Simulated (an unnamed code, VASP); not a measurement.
# One calculation of H8C3S2, two programs

```xyz
39
Lattice="8.4819 0.0000 0.0000 0.0000 8.4819 0.0000 0.0000 0.0000 8.4819" Properties=species:S:1:pos:R:3 pbc="T T T"
S    -0.9825    4.7971    0.1324
S     0.9887    2.5178   -0.6669
S     3.1443    8.7704    5.1325
S     1.1960    7.2686    7.0567
S     5.2367    1.7538    7.9276
S     3.8320    4.4772    7.3231
C     0.0056    3.6521   -0.2587
C     2.1666    8.0135    6.0860
C     4.5418    3.1171    7.6203
C     3.1055    7.6573    1.6205
C     7.3899    1.9513    4.6826
C     0.5773    5.2524    4.0695
C     7.4606    8.3676    1.6943
C     3.3138    3.1350    2.6098
C     5.4019    5.7543    3.9627
H     3.1163    6.7143    1.0637
H     4.1325    7.9882    1.8070
H     2.5921    7.5072    2.5762
H     2.5745    8.4178    1.0389
H     7.2374    1.0231    5.2489
H     8.3536    1.9045    4.1540
H     7.3951    2.8057    5.3726
H     6.5764    2.0728    3.9565
H    -0.2849    5.3631    4.7366
H     0.3143    4.5974    3.2183
H     1.4146    4.8042    4.6318
H     0.8643    6.2475    3.6900
H     8.5498    8.2727    1.7348
H     7.1925    9.4245    1.5903
H     7.0230    7.9676    2.6141
H     7.0782    7.8070    0.8333
H     3.2918    3.2277    3.7017
H     2.9147    2.1557    2.3151
H     4.3484    3.2347    2.2579
H     2.6996    3.9283    2.1623
H     5.8332    6.5982    4.5165
H     5.6367    4.8174    4.4815
H     5.8304    5.7241    2.9554
H     4.3150    5.8768    3.8971
```

Alike in both runs: functional PBE; dispersion D3(BJ); k mesh 1 × 1 × 1; occupations fermi-dirac, width 0.05 eV; no spin polarisation.

The unnamed code relaxed the structure, and its values are those at the end. VASP's run is a single point on that final structure, the one shown.

|  | VASP | unnamed code |
| --- | --- | --- |
| version | VASP 6.6.1 | unnamed code |
| potentials or method | VASP PAW PBE potentials, release 64 (S, C_h, H_h) | scalar-relativistic, plane waves, PAW |
| plane-wave cutoff (eV) | 1000 | 420 |
| valence electrons in the cell | 96 | 96 |

The unnamed code gave:

```
rms of the force components (eV/Å) : 0.066
```

Q: Which values does VASP return?

A: rms of the force components (eV/Å): 0.096.

Cost of the runs:

|  | unnamed code | VASP |
| --- | --- | --- |
| wall time | 71 s | not given |
| run on | 1 thread | 1 core |
| processor | AMD EPYC 7R43 (Zen 3) | Intel Xeon Platinum 8375C (Ice Lake) |
| launch command | `dft run input.yaml --threads 1 --pin off --max-ram 3072MiB --backend cpu --events-out ev --progress --plain --runs-dir out` | `mpirun -np 1 vasp_gam > vasp.out` |

Each run was timed once on a host shared with other jobs, which can slow it. The unnamed code's time covers its whole relaxation, of 15 steps. The unnamed code was a development build. These times show the scale of the cost.
